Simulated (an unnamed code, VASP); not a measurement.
**Ta: VASP beside the unnamed code**

```
Ta
1.0
     3.37686    0.00000    0.00000
     0.00000    3.37686    0.00000
     0.00000    0.00000    3.43605
Ta
2
Direct
  0.50000 0.00000 0.74078
  0.00000 0.50000 0.25922
```

Alike in both runs: task single point; functional PBE; k mesh 6 × 6 × 6; occupations gaussian, width 0.1 eV; no spin polarisation.

|  | VASP | unnamed code |
| --- | --- | --- |
| version | VASP 6.6.1 | unnamed code |
| potentials or method | VASP PAW PBE potentials, release 64 (Ta_pv), cutoff 520 eV | scalar-relativistic, plane waves, PAW |
| valence electrons in the cell | 22 | 26 |

The unnamed code gave:

```
gap on the k mesh at the Fermi level (eV)                     : none
pressure (GPa)                                                : -11.1
traceless stress, the component that is largest in VASP (GPa) : -1.11
rms of the force components (eV/Å)                            : 0.236
```

Question: What did VASP give for the same quantities?

Answer: gap on the k mesh at the Fermi level (eV): none; pressure (GPa): -11.1; traceless stress, the component that is largest in VASP (GPa): -1.11; rms of the force components (eV/Å): 0.235.

Atom by atom the forces differ by 0.001 eV/Å (rms over components). A gap of «none» marks a metal or a gap that the smearing closes. The functional is the same, so the differences come from potentials, cutoffs and numerics. VASP's potentials hold 22 valence electrons a cell and the unnamed code's 26, so a difference there can come from the potentials and not from the codes.

Neither program's run includes spin-orbit coupling.

Cost of the runs:

|  | VASP | unnamed code |
| --- | --- | --- |
| wall time | not given | 0.83 s |
| run on | 1 core | 2 threads |
| processor | Intel Xeon 6975P-C (Granite Rapids) | Arm Neoverse V1 |
| launch command | `mpirun -np 1 vasp_std > vasp.out` | `dft run input.yaml --threads 2 --pin off --max-ram 5120MiB --backend cpu --events-out ev --progress --plain --runs-dir out` |

Each time is that of a single run on a host shared with other jobs, which can slow it. A time includes anything else that the run computed. The unnamed code was a development build.
